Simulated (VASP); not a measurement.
# Lu (Im-3m) in VASP: notebook, part 2 of 2

VASP 6.6.1.

## 5. Single point, r2SCAN (28.43 Å³/atom)

This run uses another cell than the first one, of 28.43 Å³/atom.

Input file POSCAR:

```
Lu
1.0
   -1.9225674030      1.9225674030      1.9225674030
    1.9225674030     -1.9225674030      1.9225674030
    1.9225674030      1.9225674030     -1.9225674030
Lu
1
Direct
    0.0000000000      0.0000000000      0.0000000000
```

Input file INCAR.step1:

```
SYSTEM = Lu
  ALGO = Normal
  EDIFF = 1E-4
  ENCUT = 520
  GGA = PE
  ISMEAR = -1
  LASPH = .True.
  LCHARG = .False.
  LREAL = .False.
  LWAVE = .True.
  NBANDS = 18
  NELM = 80
  PREC = Accurate
  SIGMA = 0.1
```

Input file INCAR.step2:

```
SYSTEM = Lu
  ALGO = Normal
  EDIFF = 1E-6
  ENCUT = 520
  ISIF = 2
  ISMEAR = -1
  ISTART = 1
  LASPH = .True.
  LCHARG = .False.
  LMIXTAU = .True.
  LREAL = .False.
  LWAVE = .False.
  METAGGA = R2SCAN
  NBANDS = 18
  NELM = 80
  PREC = Accurate
  SIGMA = 0.1
```

Input file KPOINTS:

```
k-points
0
Gamma
  13 13 13
  0 0 0
```

Potentials or basis: VASP PAW PBE potentials, release 64 (Lu).

Command:

```console
cat potpaw_PBE.64/Lu/POTCAR > POTCAR
cp INCAR.step1 INCAR
mpirun -np 1 vasp_std > vasp.out
cp INCAR.step2 INCAR
mpirun -np 1 vasp_std > vasp.out
```

OUTCAR:

```text
SYSTEM = Lu
   EDIFF = 1E-6
   ENCUT = 520
   ISIF = 2
   ISMEAR = -1
   ISTART = 1
   LASPH = .True.
   LREAL = .False.
   METAGGA = R2SCAN
   NELM = 80
   PREC = Accurate

 ion  position               nearest neighbor table
   1  0.000  0.000  0.000-

  LATTYP: Found a body centered cubic cell.
 ALAT       =     3.8451348060

  Lattice vectors:

 A1 = (  -1.9225674030,   1.9225674030,   1.9225674030)
 A2 = (   1.9225674030,  -1.9225674030,   1.9225674030)
 A3 = (   1.9225674030,   1.9225674030,  -1.9225674030)

Analysis of symmetry for initial positions (statically):
=====================================================================
 Subroutine PRICEL returns:
 Original cell was already a primitive cell.

 Routine SETGRP: Setting up the symmetry group for a
 body centered cubic supercell.

 Subroutine GETGRP returns: Found 48 space group operations
 (whereof 48 operations were pure point group operations)
 out of a pool of 48 trial point group operations.

The static configuration has the point symmetry O_h .

Analysis of symmetry for dynamics (positions and initial velocities):
=====================================================================
 Subroutine PRICEL returns:
 Original cell was already a primitive cell.

 Routine SETGRP: Setting up the symmetry group for a
 body centered cubic supercell.

 Subroutine GETGRP returns: Found 48 space group operations
 (whereof 48 operations were pure point group operations)
 out of a pool of 48 trial point group operations.

The dynamic configuration has the point symmetry O_h .

 Subroutine INISYM returns: Found 48 space group operations
 (whereof 48 operations are pure point group operations),
 and found     1 'primitive' translations

----------------------------------------------------------------------------------------

                                     Primitive cell

  volume of cell :      28.4253

  direct lattice vectors                    reciprocal lattice vectors
    -1.922567403  1.922567403  1.922567403     0.000000000  0.260068905  0.260068905
     1.922567403 -1.922567403  1.922567403     0.260068905  0.000000000  0.260068905
     1.922567403  1.922567403 -1.922567403     0.260068905  0.260068905  0.000000000

  length of vectors
     3.329984423  3.329984423  3.329984423     0.367792973  0.367792973  0.367792973

  position of ions in fractional coordinates (direct lattice)
     0.000000000  0.000000000  0.000000000

  ion indices of the primitive-cell ions
   primitive index   ion index
                 1           1

----------------------------------------------------------------------------------------

 KPOINTS: k-points

Automatic generation of k-mesh.
 Grid dimensions read from file:
 generate k-points for:   13   13   13

 Generating k-lattice:

  Cartesian coordinates                     Fractional coordinates (reciprocal lattice)
     0.000000000  0.020005300  0.020005300     0.076923077  0.000000000  0.000000000
     0.020005300  0.000000000  0.020005300     0.000000000  0.076923077  0.000000000
     0.020005300  0.020005300  0.000000000     0.000000000  0.000000000  0.076923077

  Length of vectors
     0.028291767  0.028291767  0.028291767

  Shift w.r.t. Gamma in fractional coordinates (k-lattice)
     0.000000000  0.000000000  0.000000000

 Subroutine IBZKPT returns following result:
 ===========================================

 Found     84 irreducible k-points:

 Following reciprocal coordinates:
            Coordinates               Weight
  0.000000  0.000000  0.000000      1.000000
  0.076923  0.000000  0.000000     12.000000
  0.153846  0.000000  0.000000     12.000000
  0.230769  0.000000  0.000000     12.000000
  0.307692  0.000000  0.000000     12.000000
  0.384615  0.000000  0.000000     12.000000
[... 16 lines left out ...]
  0.153846  0.076923  0.076923     24.000000
  0.230769  0.076923  0.076923     24.000000
 [... further k-points ...]
   k-points           NKPTS =     84   k-points in BZ     NKDIM =     84   number of bands    NBANDS=     18
   number of dos      NEDOS =    301   number of ions     NIONS =      1
   total plane-waves  NPLWV =  21952
   dimension x,y,z NGX =    28 NGY =   28 NGZ =   28
   dimension x,y,z NGXF=    56 NGYF=   56 NGZF=   56
   ions per type =               1
   NGX,Y,Z   is equivalent  to a cutoff of  13.98, 13.98, 13.98 a.u.
   NGXF,Y,Z  is equivalent  to a cutoff of  27.96, 27.96, 27.96 a.u.
 SYSTEM =  Lu
   PREC   = accura    normal or accurate (medium, high low for compatibility)
   ISTART =      1    job   : 0-new  1-cont  2-samecut
   ICHARG =      0    charge: 1-file 2-atom 10-const
   ISPIN  =      1    spin polarized calculation?
   LNONCOLLINEAR =      F non collinear calculations
   LSORBIT =      F    spin-orbit coupling
   LASPH  =      T    aspherical Exc in radial PAW
   ENCUT  =  520.0 eV  38.22 Ry    6.18 a.u.   6.19  6.19  6.19*2*pi/ulx,y,z
   NELM   =     80;   NELMIN=  2; NELMDL=  0     # of ELM steps
   EDIFF  = 0.1E-05   stopping-criterion for ELM
   LREAL  =      F    real-space projection
   EDIFFG = 0.1E-04   stopping-criterion for IOM
   NSW    =      0    number of steps for IOM
   IBRION =     -1    ionic relax: 0-MD 1-quasi-New 2-CG
   NFREE  =      0    steps in history (QN), initial steepest desc. (CG)
   ISIF   =      2    stress and relaxation
   ISYM   =      2    0-nonsym 1-usesym 2-fastsym
   POTIM  = 0.5000    time-step for ionic-motion
   TEBEG  =    0.0;   TEEND  =   0.0 temperature during run
   PSTRESS=    0.0 pullay stress
   NELECT =      25.0000    total number of electrons
   NUPDOWN=      -1.0000    fix difference up-down
   EMIN   =  10.00;   EMAX   =-10.00  energy-range for DOS
   EFERMI =   0.00;   METHOD = LEGACY
   ISMEAR =    -1;   SIGMA  =   0.10  broadening in eV -4-tet -1-fermi 0-gaus
   EFERMI_NEDOS =   21; number of points for ismear=-14 and -15
   IALGO  =     38    algorithm
   IMIX   =      4    mixing-type and parameters
     AMIX     =   0.40;   BMIX     =  1.00
     AMIX_MAG =   1.60;   BMIX_MAG =  1.00
  volume/ion in A,a.u.               =      28.43       191.82
  Fermi-wavevector in a.u.,A,eV,Ry     =   1.568507  2.964049 33.473267  2.460216
  Thomas-Fermi vector in A             =   2.670528
   LORBIT       =      0    0 simple, 1 ext, 2 COOP (PROOUT), +10 PAW based schemes
   METAGGA = R2SCAN    functional components
   LHFCALC =     F    Hartree Fock is set to
   AEXX    =    0.0000 exact exchange contribution
   IVDW    =     0    specifies the selected vdW correction
   LEPSILON=     F    determine dielectric tensor
   LRPA    =     F    only Hartree local field effects (RPA)
 non-spin polarized calculation
  energy-cutoff  :      520.00
  volume of cell :       28.43
 maximum number of plane-waves:       778
 NGX is ok and might be reduce to    28

 number of electron      24.9999997 magnetization

 Free energy of the ion-electron system (eV)
  ---------------------------------------------------
  ext. energy  EPLUGINS =         0.00000000
  ---------------------------------------------------
  free energy    TOTEN  =       -37.96936512 eV

  energy without entropy =      -37.90669394  energy(sigma->0) =      -37.93802953

 E-fermi :   2.4278     XC(G=0): -11.7256

 val. band max:        2.4010946542   @ k =   0.2308   0.1538   0.1538
 cond. band min:       2.4352911992   @ k =   0.3077   0.1538   0.1538
 fundamental gap:      0.0341965450
 Fermi energy:         2.4278074077

 k-point     1 :       0.0000    0.0000    0.0000
  band No.  band energies     occupation
      1     -55.6317      2.00000
      2     -25.3732      2.00000
      3     -25.3732      2.00000
      4     -25.3732      2.00000
      5      -4.0658      2.00000
      6      -2.8967      2.00000
[... 10 lines left out ...]
     17       7.1518      0.00000
     18      14.7005      0.00000

 k-point     2 :       0.0769    0.0000    0.0000
  band No.  band energies     occupation
      1     -55.6295      2.00000
      2     -25.4061      2.00000
      3     -25.3833      2.00000
      4     -25.3733      2.00000
      5      -3.8806      2.00000
      6      -2.8950      2.00000
[... 10 lines left out ...]
     17       7.1483      0.00000
     18      14.8850      0.00000
[... 442 lines left out ...]
 k-point    24 :       0.2308    0.0769    0.0769
  band No.  band energies     occupation
      1     -55.6041      2.00000
      2     -25.7617      2.00000
      3     -25.4905      2.00000
      4     -25.4022      2.00000
      5      -2.8770      2.00000
      6      -2.8588      2.00000
[... 10 lines left out ...]
     17       8.1890      0.00000
     18      13.7622      0.00000

 [... further k-points ...]

------------------------ aborting loop because EDIFF is reached ----------------------------------------

  FORCE on cell =-STRESS in cart. coord.  units (eV):
  Direction    XX          YY          ZZ          XY          YZ          ZX
  --------------------------------------------------------------------------------------
  -------------------------------------------------------------------------------------
  Total        0.3841143      0.3841143      0.3841143      0.0000000      0.0000000     -0.0000000
  in kB       21.6504233     21.6504233     21.6504233      0.0000000      0.0000000     -0.0000000
  external PRESSURE =      21.6504233 kB  Pullay stress =       0.0000000 kB

 VOLUME and BASIS-vectors are now :
 -----------------------------------------------------------------------------
  energy-cutoff  :      520.00
  volume of cell :       28.43
      direct lattice vectors                 reciprocal lattice vectors
    -1.922567403  1.922567403  1.922567403     0.000000000  0.260068905  0.260068905
     1.922567403 -1.922567403  1.922567403     0.260068905  0.000000000  0.260068905
     1.922567403  1.922567403 -1.922567403     0.260068905  0.260068905  0.000000000

 POSITION                                       TOTAL-FORCE (eV/Angst)
 -----------------------------------------------------------------------------------
      0.00000      0.00000      0.00000         0.000000     -0.000000     -0.000000
 -----------------------------------------------------------------------------------
    total drift:                               -0.000000     -0.000000     -0.000000

  FREE ENERGIE OF THE ION-ELECTRON SYSTEM (eV)
  ---------------------------------------------------
  free  energy   TOTEN  =       -37.9693651237 eV

  energy  without entropy=      -37.9066939351  energy(sigma->0) =      -37.93802953
```

It took 5 min on 1 thread of Intel Xeon 8259CL, shared host; peak memory 0.21 GiB.

What came out:

| Property | Result |
| --- | --- |
| Free energy | -37.9694 eV |
| Pressure | 2.2 GPa |
| Band gap on the k mesh | zero (an odd number of electrons rules out a gap without spin polarisation) |

Levels at points of the mesh, in eV from the Fermi level:
```
           k point  band 9  band 10  band 11  band 12  band 13  band 14  band 15  band 16
(0.00, 0.00, 0.00)   -5.22    -5.22    -5.22    -5.20     2.50     2.50     2.50     4.72
```

Caveat: the PAW data sets were made with another functional, which shifts forces and pressure a little; spin-orbit coupling is left out, which moves the levels of the heavy elements.

## 6. Summary

```csv
cell,k mesh,gap on the mesh (eV),pressure (GPa)
"a = 3.376 Å, angles 109.5°, 1 atom",11 × 11 × 11,none,0.2
"a = 3.235 Å, angles 109.5°, 1 atom",13 × 13 × 13,none,7.4
"a = 3.283 Å, angles 109.5°, 1 atom",13 × 13 × 13,none,4.4
"a = 3.330 Å, angles 109.5°, 1 atom",13 × 13 × 13,none,2.2
```

Alike in all rows: task single point; level r2SCAN; potentials or basis VASP PAW PBE potentials, release 64 (Lu); no spin polarisation; cutoff (eV) 520; smearing fermi-dirac 0.1 eV.

Caveats: the PAW data sets were made with another functional, which shifts forces and pressure a little; spin-orbit coupling is left out, which moves the levels of the heavy elements; the cell stands under pressure (at least some runs).

Absolute energies hang on the potentials; compare differences alone.

The gap in the log of VASP goes by the Fermi energy; the results here count the filled bands.